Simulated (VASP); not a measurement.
# K (a cell with a defect) in VASP: relaxation of the atoms with PBE

Aim: the relaxation of the atoms of K (a cell with a defect) with PBE.

All numbers are computed with VASP 6.6.1; they aren't measurements. Logs are shortened: lines on timing, memory, paths and dates and some standing lists are left out, and cuts for length are marked.

### 1 The cell of the first run

The cell holds a defect, 17 atoms: a = 10.460 Å, b = 10.460 Å, c = 10.460 Å, α = 90.00°, β = 90.00°, γ = 90.00°.

### 2 Relaxation of the atoms, PBE

Contents of INCAR:

```
PREC = Accurate ; ENCUT = 520
EDIFF = 1E-7 ; ISMEAR = -1
SIGMA = 0.05 ; LREAL = Auto
LASPH = T ; NELM = 100
ALGO = Normal ; ISIF = 2
LWAVE = F ; LCHARG = F
GGA = PE ; IBRION = 2
NSW = 45 ; EDIFFG = -0.08
```

Contents of KPOINTS:

```
Automatic mesh
0
Gamma
  1 1 1
```

Contents of POSCAR:

```
K
1.0
   10.4600000000      0.0000000000      0.0000000000
    0.0000000000     10.4600000000      0.0000000000
    0.0000000000      0.0000000000     10.4600000000
K
17
Direct
    0.0000000000      0.0000000000      0.0000000000
    0.5000000000      0.0000000000      0.0000000000
    0.0000000000      0.5000000000      0.0000000000
    0.0000000000      0.0000000000      0.5000000000
    0.2500000000      0.2500000000      0.2500000000
    0.5000000000      0.5000000000      0.0000000000
    0.5000000000      0.0000000000      0.5000000000
    0.7500000000      0.2500000000      0.2500000000
    0.0000000000      0.5000000000      0.5000000000
    0.2500000000      0.7500000000      0.2500000000
    0.2500000000      0.2500000000      0.7500000000
    0.5000000000      0.5000000000      0.5000000000
    0.7500000000      0.7500000000      0.2500000000
    0.7500000000      0.2500000000      0.7500000000
    0.2500000000      0.7500000000      0.7500000000
    0.7500000000      0.7500000000      0.7500000000
    0.8699990000      0.7428336000      0.4965243000
```

Potentials or basis: VASP PAW PBE potentials, release 64 (K_sv).

Launch:

```
$ cat potpaw_PBE.64/K_sv/POTCAR > POTCAR
$ mpirun -np 1 vasp_gam > vasp.out
```

OUTCAR:

```text
PREC = Accurate
   ENCUT = 520
   EDIFF = 1E-7
   ISMEAR = -1
   LREAL = Auto
   LASPH = T
   NELM = 100
   ISIF = 2
   GGA = PE
   IBRION = 2
   NSW = 45
   EDIFFG = -0.08

 ion  position               nearest neighbor table
   1  0.000  0.000  0.000-
   2  0.500  0.000  0.000-
   3  0.000  0.500  0.000-
   4  0.000  0.000  0.500-  17 3.01
   5  0.250  0.250  0.250-
   6  0.500  0.500  0.000-
   7  0.500  0.000  0.500-
   8  0.750  0.250  0.250-
   9  0.000  0.500  0.500-  17 2.88
  10  0.250  0.750  0.250-
  11  0.250  0.250  0.750-
  12  0.500  0.500  0.500-
  13  0.750  0.750  0.250-  17 2.87
  14  0.750  0.250  0.750-
  15  0.250  0.750  0.750-
  16  0.750  0.750  0.750-  17 2.93
  17  0.870  0.743  0.497-  13 2.87   9 2.88  16 2.93   4 3.01

  LATTYP: Found a simple cubic cell.
 ALAT       =    10.4600000000

  Lattice vectors:

 A1 = (  10.4600000000,   0.0000000000,   0.0000000000)
 A2 = (   0.0000000000,  10.4600000000,   0.0000000000)
 A3 = (   0.0000000000,   0.0000000000,  10.4600000000)

Analysis of symmetry for initial positions (statically):
=====================================================================
 Subroutine PRICEL returns:
 Original cell was already a primitive cell.

 Routine SETGRP: Setting up the symmetry group for a
 simple cubic supercell.

 Subroutine GETGRP returns: Found  1 space group operations
 (whereof  1 operations were pure point group operations)
 out of a pool of 48 trial point group operations.

The static configuration has the point symmetry C_1 .

Analysis of symmetry for dynamics (positions and initial velocities):
=====================================================================
 Subroutine PRICEL returns:
 Original cell was already a primitive cell.

 Routine SETGRP: Setting up the symmetry group for a
 simple cubic supercell.

 Subroutine GETGRP returns: Found  1 space group operations
 (whereof  1 operations were pure point group operations)
 out of a pool of 48 trial point group operations.

The dynamic configuration has the point symmetry C_1 .

 Subroutine INISYM returns: Found  1 space group operations
 (whereof  1 operations are pure point group operations),
 and found     1 'primitive' translations

----------------------------------------------------------------------------------------

                                     Primitive cell

  volume of cell :    1144.4453

  direct lattice vectors                    reciprocal lattice vectors
    10.460000000  0.000000000  0.000000000     0.095602294  0.000000000  0.000000000
     0.000000000 10.460000000  0.000000000     0.000000000  0.095602294  0.000000000
     0.000000000  0.000000000 10.460000000     0.000000000  0.000000000  0.095602294

  length of vectors
    10.460000000 10.460000000 10.460000000     0.095602294  0.095602294  0.095602294

  position of ions in fractional coordinates (direct lattice)
     0.000000000  0.000000000  0.000000000
     0.500000000  0.000000000  0.000000000
     0.000000000  0.500000000  0.000000000
     0.000000000  0.000000000  0.500000000
     0.250000000  0.250000000  0.250000000
     0.500000000  0.500000000  0.000000000
[... 9 lines left out ...]
     0.750000000  0.750000000  0.750000000
     0.869999000  0.742833600  0.496524300

  ion indices of the primitive-cell ions
   primitive index   ion index
                 1           1
                 2           2
                 3           3
                 4           4
                 5           5
                 6           6
[... 9 lines left out ...]
                16          16
                17          17

----------------------------------------------------------------------------------------

 KPOINTS: Automatic mesh

Automatic generation of k-mesh.
 Grid dimensions read from file:
 generate k-points for:    1    1    1

 Generating k-lattice:

  Cartesian coordinates                     Fractional coordinates (reciprocal lattice)
     0.095602294  0.000000000  0.000000000     1.000000000  0.000000000  0.000000000
     0.000000000  0.095602294  0.000000000     0.000000000  1.000000000  0.000000000
     0.000000000  0.000000000  0.095602294     0.000000000  0.000000000  1.000000000

  Length of vectors
     0.095602294  0.095602294  0.095602294

  Shift w.r.t. Gamma in fractional coordinates (k-lattice)
     0.000000000  0.000000000  0.000000000

 Subroutine IBZKPT returns following result:
 ===========================================

 Found      1 irreducible k-points:

 Following reciprocal coordinates:
            Coordinates               Weight
  0.000000  0.000000  0.000000      1.000000
   k-points           NKPTS =      1   k-points in BZ     NKDIM =      1   number of bands    NBANDS=     91
   number of dos      NEDOS =    301   number of ions     NIONS =     17
   total plane-waves  NPLWV = 512000
   dimension x,y,z NGX =    80 NGY =   80 NGZ =   80
   dimension x,y,z NGXF=   160 NGYF=  160 NGZF=  160
   ions per type =              17
   NGX,Y,Z   is equivalent  to a cutoff of  12.71, 12.71, 12.71 a.u.
   NGXF,Y,Z  is equivalent  to a cutoff of  25.43, 25.43, 25.43 a.u.
 SYSTEM =  unknown system
   PREC   = accura    normal or accurate (medium, high low for compatibility)
   ISTART =      0    job   : 0-new  1-cont  2-samecut
   ICHARG =      2    charge: 1-file 2-atom 10-const
   ISPIN  =      1    spin polarized calculation?
   LNONCOLLINEAR =      F non collinear calculations
   LSORBIT =      F    spin-orbit coupling
   LASPH  =      T    aspherical Exc in radial PAW
   ENCUT  =  520.0 eV  38.22 Ry    6.18 a.u.  19.45 19.45 19.45*2*pi/ulx,y,z
   NELM   =    100;   NELMIN=  2; NELMDL= -5     # of ELM steps
   EDIFF  = 0.1E-06   stopping-criterion for ELM
   LREAL  =      T    real-space projection
   EDIFFG = -.8E-01   stopping-criterion for IOM
   NSW    =     45    number of steps for IOM
   IBRION =      2    ionic relax: 0-MD 1-quasi-New 2-CG
   NFREE  =      1    steps in history (QN), initial steepest desc. (CG)
   ISIF   =      2    stress and relaxation
   ISYM   =      2    0-nonsym 1-usesym 2-fastsym
   POTIM  = 0.5000    time-step for ionic-motion
   TEBEG  =    0.0;   TEEND  =   0.0 temperature during run
   PSTRESS=    0.0 pullay stress
   NELECT =     153.0000    total number of electrons
   NUPDOWN=      -1.0000    fix difference up-down
   EMIN   =  10.00;   EMAX   =-10.00  energy-range for DOS
   EFERMI =   0.00;   METHOD = LEGACY
   ISMEAR =    -1;   SIGMA  =   0.05  broadening in eV -4-tet -1-fermi 0-gaus
   EFERMI_NEDOS =   21; number of points for ismear=-14 and -15
   IALGO  =     38    algorithm
   IMIX   =      4    mixing-type and parameters
     AMIX     =   0.40;   BMIX     =  1.00
     AMIX_MAG =   1.60;   BMIX_MAG =  1.00
  volume/ion in A,a.u.               =      67.32       454.30
  Fermi-wavevector in a.u.,A,eV,Ry     =   0.837093  1.581876  9.533934  0.700724
  Thomas-Fermi vector in A             =   1.950926
   LORBIT       =      0    0 simple, 1 ext, 2 COOP (PROOUT), +10 PAW based schemes
   GGA     = PE    functional components
   LHFCALC =     F    Hartree Fock is set to
   AEXX    =    0.0000 exact exchange contribution
   IVDW    =     0    specifies the selected vdW correction
   LEPSILON=     F    determine dielectric tensor
   LRPA    =     F    only Hartree local field effects (RPA)
 conjugate gradient relaxation of ions
 non-spin polarized calculation
  energy-cutoff  :      520.00
  volume of cell :     1144.45
 maximum number of plane-waves:     15516
 NGX is ok and might be reduce to    80
   NGX = 39   NGY = 39   NGZ = 39

--------------------------------------- Ionic step        1  -------------------------------------------

 number of electron     152.9999969 magnetization

 Free energy of the ion-electron system (eV)
  ---------------------------------------------------
  ext. energy  EPLUGINS =         0.00000000
  ---------------------------------------------------
  free energy    TOTEN  =       -14.06930493 eV

  energy without entropy =      -13.75158601  energy(sigma->0) =      -13.91044547

------------------------ aborting loop because EDIFF is reached ----------------------------------------

  FORCE on cell =-STRESS in cart. coord.  units (eV):
  Direction    XX          YY          ZZ          XY          YZ          ZX
  --------------------------------------------------------------------------------------
  -------------------------------------------------------------------------------------
  Total        2.5529570      5.8618712      6.3498157     -0.3681679     -0.0212275      0.1956371
  in kB        3.5740369      8.2063834      8.8894860     -0.5154202     -0.0297177      0.2738840
  external PRESSURE =       6.8899688 kB  Pullay stress =       0.0000000 kB
[... 134 lines left out ...]
  FREE ENERGIE OF THE ION-ELECTRON SYSTEM (eV)
  ---------------------------------------------------
  free  energy   TOTEN  =       -14.8650580262 eV

  energy  without entropy=      -14.5323381209  energy(sigma->0) =      -14.69869807

[... ionic steps 4 to 7 ...]

--------------------------------------- Ionic step        8  -------------------------------------------

 number of electron     152.9999990 magnetization

------------------------ aborting loop because EDIFF is reached ----------------------------------------

  FORCE on cell =-STRESS in cart. coord.  units (eV):
  Direction    XX          YY          ZZ          XY          YZ          ZX
  --------------------------------------------------------------------------------------
  -------------------------------------------------------------------------------------
  Total        2.9069820      4.0180898      4.1854383     -0.0578601     -0.0012594      0.0387340
  in kB        4.0696576      5.6251638      5.8594449     -0.0810019     -0.0017630      0.0542260
  external PRESSURE =       5.1847554 kB  Pullay stress =       0.0000000 kB
[... 87 lines left out ...]
  energy  without entropy=      -15.1718502606  energy(sigma->0) =      -15.33568389

--------------------------------------- Ionic step       10  -------------------------------------------

 number of electron     152.9999997 magnetization

 Free energy of the ion-electron system (eV)
  ---------------------------------------------------
  ext. energy  EPLUGINS =         0.00000000
  ---------------------------------------------------
  free energy    TOTEN  =       -15.52486168 eV

  energy without entropy =      -15.19659449  energy(sigma->0) =      -15.36072809

 E-fermi :   0.4125     XC(G=0):  -5.8560

 val. band max:       -0.6343715427   @ k =   0.0000   0.0000   0.0000
 cond. band min:       0.4444157010   @ k =   0.0000   0.0000   0.0000
 fundamental gap:      1.0787872437
 Fermi energy:         0.4125436289

 k-point     1 :       0.0000    0.0000    0.0000
  band No.  band energies     occupation
      1     -32.4164      2.00000
      2     -32.0792      2.00000
      3     -32.0747      2.00000
      4     -32.0573      2.00000
      5     -32.0443      2.00000
      6     -32.0081      2.00000
[... 80 lines left out ...]
     87       0.7624      0.00183
     88       1.4354      0.00000
 [bands above 88 left out]

------------------------ aborting loop because EDIFF is reached ----------------------------------------

  FORCE on cell =-STRESS in cart. coord.  units (eV):
  Direction    XX          YY          ZZ          XY          YZ          ZX
  --------------------------------------------------------------------------------------
  -------------------------------------------------------------------------------------
  Total        2.8207951      3.9308579      4.1376026     -0.1300717     -0.0075647      0.0850033
  in kB        3.9489994      5.5030426      5.7924769     -0.1820952     -0.0105902      0.1190011
  external PRESSURE =       5.0815063 kB  Pullay stress =       0.0000000 kB
[... 32 lines left out ...]
  FREE ENERGIE OF THE ION-ELECTRON SYSTEM (eV)
  ---------------------------------------------------
  free  energy   TOTEN  =       -15.5248616833 eV

  energy  without entropy=      -15.1965944945  energy(sigma->0) =      -15.36072809

 reached required accuracy - stopping structural energy minimisation
```

It took 22 min on 1 thread of Intel Xeon Platinum 8375C at 2.90GHz (Ice Lake), shared host; peak memory 0.99 GiB.

Results:

```yaml
Free_energy: -15.5249 eV
Energy_gained_by_relaxing: 85.6 meV/atom
Ionic_steps: 10
Pressure_after_relaxing: 0.5 GPa
Largest_force_after_relaxing: 0.079 eV/Å
```

Forces on the atoms (eV/Å):
```
K   -0.002  0.001  0.001
K   -0.015 -0.010  0.009
K   -0.003 -0.006  0.001
K    0.011 -0.078  0.004
K    0.032  0.017 -0.013
K   -0.023  0.000  0.009
K    0.009  0.001  0.000
K   -0.001  0.002 -0.001
K    0.065 -0.011  0.003
K   -0.008  0.002 -0.004
K    0.029  0.016  0.006
K   -0.003 -0.013  0.001
K   -0.069  0.011 -0.034
K    0.000  0.002  0.000
K   -0.014  0.001 -0.003
K   -0.033  0.008 -0.024
K    0.024  0.057  0.045
```

Stress tensor (GPa, compression positive):
```
 0.39 -0.02  0.01
-0.02  0.55  0.00
 0.01  0.00  0.58
```

The path:
```csv
step,energy change (eV),largest force (eV/Å),pressure (GPa)
1,0.0000,1.2469,0.69
2,-0.2382,1.0841,0.65
3,-0.7958,0.6997,0.57
4,-1.3324,0.2275,0.52
5,-1.3603,0.1966,0.53
6,-1.3602,0.2020,0.54
7,-1.3858,0.1740,0.53
8,-1.4391,0.0922,0.52
9,-1.4302,0.1607,0.52
10,-1.4556,0.0786,0.51
```

Final structure:
```yaml
crystal:
  lattice:
    - [10.46000, 0.00000, 0.00000]
    - [0.00000, 10.46000, 0.00000]
    - [0.00000, 0.00000, 10.46000]
  atoms:
    - { symbol: K, position: [0.00202, 0.00235, 0.00017] }
    - { symbol: K, position: [0.48662, 0.01467, 0.99913] }
    - { symbol: K, position: [0.00160, 0.49816, 0.00011] }
    - { symbol: K, position: [0.03332, 0.05875, 0.50018] }
    - { symbol: K, position: [0.26162, 0.24834, 0.23713] }
    - { symbol: K, position: [0.48743, 0.48618, 0.99928] }
    - { symbol: K, position: [0.50129, 0.99892, 0.49995] }
    - { symbol: K, position: [0.74876, 0.25015, 0.24851] }
    - { symbol: K, position: [0.03399, 0.44187, 0.50073] }
    - { symbol: K, position: [0.24795, 0.74963, 0.25139] }
    - { symbol: K, position: [0.26185, 0.24832, 0.76337] }
    - { symbol: K, position: [0.50185, 0.50160, 0.49985] }
    - { symbol: K, position: [0.71754, 0.75111, 0.19192] }
    - { symbol: K, position: [0.74849, 0.25009, 0.75185] }
    - { symbol: K, position: [0.24831, 0.74969, 0.74884] }
    - { symbol: K, position: [0.71725, 0.75104, 0.80874] }
    - { symbol: K, position: [0.87013, 0.74195, 0.49538] }
```

Caveat: the k points lie up to 0.60 Å⁻¹ apart; the relaxation stopped at a loose force limit of 0.08 eV/Å, so its end isn't a converged minimum.
